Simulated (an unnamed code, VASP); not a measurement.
# Two plane-wave programs on PbSe

```
Pb Se
1.0
     0.03089    3.08899    3.08899
     3.11988    0.00000    3.11988
     3.08899    3.08899    0.03089
Pb Se
1 1
Direct
  0.50000 0.50000 0.50000
  0.00000 0.00000 0.00000
```

Change from the starting cell: strain e5 = +0.02, atoms carried along.

Alike in both runs: task single point; functional r2SCAN; k mesh 10 × 10 × 10; occupations gaussian, width 0.05 eV; no spin polarisation.

|  | VASP | unnamed code |
| --- | --- | --- |
| version | VASP 6.6.1 | unnamed code |
| potentials or method | VASP PAW PBE potentials, release 64 (Pb_d, Se) | scalar-relativistic, plane waves, PAW |
| plane-wave cutoff (eV) | 520 | 500 |
| valence electrons in the cell | 20 | 30 |

The unnamed code gave:

* gap on the k mesh at the Fermi level (eV): 0.57
* least direct gap on the mesh (eV): 0.65
* pressure (GPa): 0.0
* traceless stress, the component that is largest in VASP (GPa): -0.37

What did VASP give for the same quantities?

gap on the k mesh at the Fermi level (eV): 0.57; least direct gap on the mesh (eV): 0.66; pressure (GPa): 0.0; traceless stress, the component that is largest in VASP (GPa): -0.37.

VASP's potentials were made for PBE, not for r2SCAN. The functional is the same, so the differences come from potentials, cutoffs and numerics. VASP's potentials hold 20 valence electrons a cell and the unnamed code's 30, so a difference there can come from the potentials and not from the codes.

Spin-orbit coupling is off throughout.

Time and hardware:

|  | VASP | unnamed code |
| --- | --- | --- |
| wall time | not given | 6 s |
| run on | 1 core | 4 threads |
| processor | Intel Xeon 6975P-C (Granite Rapids) | Arm Neoverse V2 |
| launch command | `mpirun -np 1 vasp_std > vasp.out` | `dft run input.yaml --threads 4 --pin off --max-ram 7168MiB --backend cpu --events-out ev --progress --plain --runs-dir out` |

Each time is that of a single run on a shared host, so it is rough. A time includes anything else that the run computed. The unnamed code was a development build. These times show the scale of the cost.
